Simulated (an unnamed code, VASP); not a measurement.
# One calculation of GaSb, two programs

The input INCAR:

```
  PREC = Accurate
  ENCUT = 520
  EDIFF = 1E-7
  ISMEAR = -1
  SIGMA = 0.08
  LREAL = False
  LASPH = True
  NELM = 80
  ALGO = Normal
  ISIF = 2
  LWAVE = False
  LCHARG = True
  GGA = PE
  LELF = True
  LVHAR = True
  NBANDS = 16
```

The input KPOINTS:

```
regular mesh
0
Gamma
  12 12 12
```

File POSCAR:

```
GaSb
1.0
    0.0000000000      3.1201800000      3.0590000000
    3.1201800000      0.0000000000      3.0590000000
    3.1201800000      3.1201800000      0.0000000000
Ga Sb
1 1
Direct
    0.0000000000      0.0000000000      0.0000000000
    0.7500000000      0.7500000000      0.7500000000
```

Input for the unnamed code:

```yaml
crystal:
  lattice:
    - [0.0, 3.12018, 3.059]
    - [3.12018, 0.0, 3.059]
    - [3.12018, 3.12018, 0.0]
  atoms:
    - { symbol: Ga, position: [0.0, 0.0, 0.0] }
    - { symbol: Sb, position: [0.75, 0.75, 0.75] }
kpoints:
  mp_grid: { grid: [12, 12, 12] }
scf:
  occupations: { method: fermi_dirac, width: 0.08 }
hamiltonian:
  xc: pbe
  pseudopotentials: { kind: all_electron, lapw: { basis_error: 0.001 } }
output:
  forces: true
  stress: true
  eigenvalues: true
```

Change from the starting cell: x and y stretched by +2 %, z held.

Alike in both runs: task single point; functional PBE; k mesh 12 × 12 × 12; occupations fermi-dirac, width 0.08 eV; no spin polarisation.

|  | VASP | unnamed code |
| --- | --- | --- |
| version | VASP 6.6.1 | unnamed code |
| potentials or method | VASP PAW PBE potentials, release 64 (Ga_d, Sb), cutoff 520 eV | all-electron LAPW, scalar-relativistic |

VASP gave:

| Quantity | Value |
| --- | --- |
| pressure (GPa) | 0.4 |
| traceless stress, the component that is largest in VASP (GPa) | 0.53 |

Which values does the unnamed code return?

Pressure (GPa): 0.3; traceless stress, the component that is largest in VASP (GPa): 0.53.

The unnamed code ran all-electron here, and VASP with PAW potentials.

Spin-orbit coupling is off throughout.

How long it took:

|  | unnamed code | VASP |
| --- | --- | --- |
| wall time | 84 s | not given |
| run on | 1 thread | 1 core |
| processor | Arm Neoverse V2 | AMD EPYC 7R43 (Zen 3) |
| launch command | `dft run input.yaml --threads 1 --pin off --max-ram 2048MiB --backend cpu --events-out ev --progress --plain --runs-dir out` | `mpirun -np 1 vasp_std > vasp.out` |

Each time is that of a single run on a host shared with other jobs, which can slow it. A run may also have computed things that aren't shown. The unnamed code was a development build. These times show the scale of the cost.
